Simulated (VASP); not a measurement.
**SnSe2: relaxation of cell and atoms with PBE**

System: SnSe2, a slab with vacuum.

```
Sn Se
1.0
     3.85457    0.00000    0.00000
    -1.92728    3.33815    0.00000
     0.00000    0.00000   18.00000
Sn Se
1 2
Cartesian
  0.0000 0.0000 9.0000
  0.0000 2.2254 10.5663
  1.9273 1.1127 7.4337
```

| Quantity | Value |
| --- | --- |
| Program | VASP 6.6.1 |
| Task | relaxation of cell and atoms |
| Functional | PBE |
| Potentials or basis | VASP PAW PBE potentials, release 64 (Sn_d, Se) |
| Cutoff | 600 eV |
| k mesh | 12 × 12 × 1 |
| Occupations | fermi-dirac, width 0.02 eV |
| Spin | no spin polarisation |
| Dipole correction | yes |
| Further INCAR settings | ALGO = Normal; EDIFF = 1e-06; IBRION = 2; EDIFFG = -0.005; NSW = 80; ISIF = 3 |

The relaxed cell is a = 3.869 Å, b = 3.869 Å, c = 18.212 Å, α = 90.00°, β = 90.00°, γ = 120.00° and the space group after relaxing (to 0.1 Å) is P-3m1 (No. 164). The energy gained by relaxing is 4.0 meV/atom and the ionic steps are 5. The band gap on the k mesh is 0.79 eV (least direct gap 1.10 eV).

Step by step:
```
step  energy change (eV)  largest force (eV/Å)  pressure (GPa)  volume (Å³)
   1              0.0000                0.3264            0.54       231.61
   2             -0.0059                0.1734           -0.39       240.36
   3             -0.0116                0.0264           -0.03       236.67
   4             -0.0119                0.0104           -0.01       236.33
   5             -0.0120                0.0003            0.00       236.12
```

Final structure:
```cif
data_structure
_symmetry_space_group_name_H-M 'P 1'
_symmetry_Int_Tables_number 1
_cell_length_a 3.8693
_cell_length_b 3.8693
_cell_length_c 18.2115
_cell_angle_alpha 90.000
_cell_angle_beta 90.000
_cell_angle_gamma 120.000
_cell_volume 236.12
loop_
_atom_site_label
_atom_site_type_symbol
_atom_site_fract_x
_atom_site_fract_y
_atom_site_fract_z
_atom_site_occupancy
Sn1 Sn 0.00000 0.00000 0.50000 1
Se1 Se 0.33333 0.66667 0.58765 1
Se2 Se 0.66667 0.33333 0.41235 1
```

Levels at points of the mesh, in eV from the valence-band top:
| k point | band 10 | band 11 | band 12 | band 13 | band 14 | band 15 | band 16 | band 17 |
| --- | --- | --- | --- | --- | --- | --- | --- | --- |
| (0.00, 0.00, 0.00) | -0.45 | -0.45 | -0.07 | -0.07 | 1.50 | 3.06 | 4.57 | 4.57 |
| (0.50, 0.00, 0.00) | -2.19 | -2.14 | -0.65 | -0.31 | 0.79 | 4.09 | 5.44 | 5.72 |

It took 21 min on 1 thread of Intel Xeon 8259CL, with other jobs on the host, peak memory 0.48 GiB.

Caveat: the relaxation moved the vacuum too, so the length across it says nothing of the material; semilocal functionals underestimate gaps, and a narrow one can read as zero; spin-orbit coupling is left out, which moves the levels of the heavy elements.
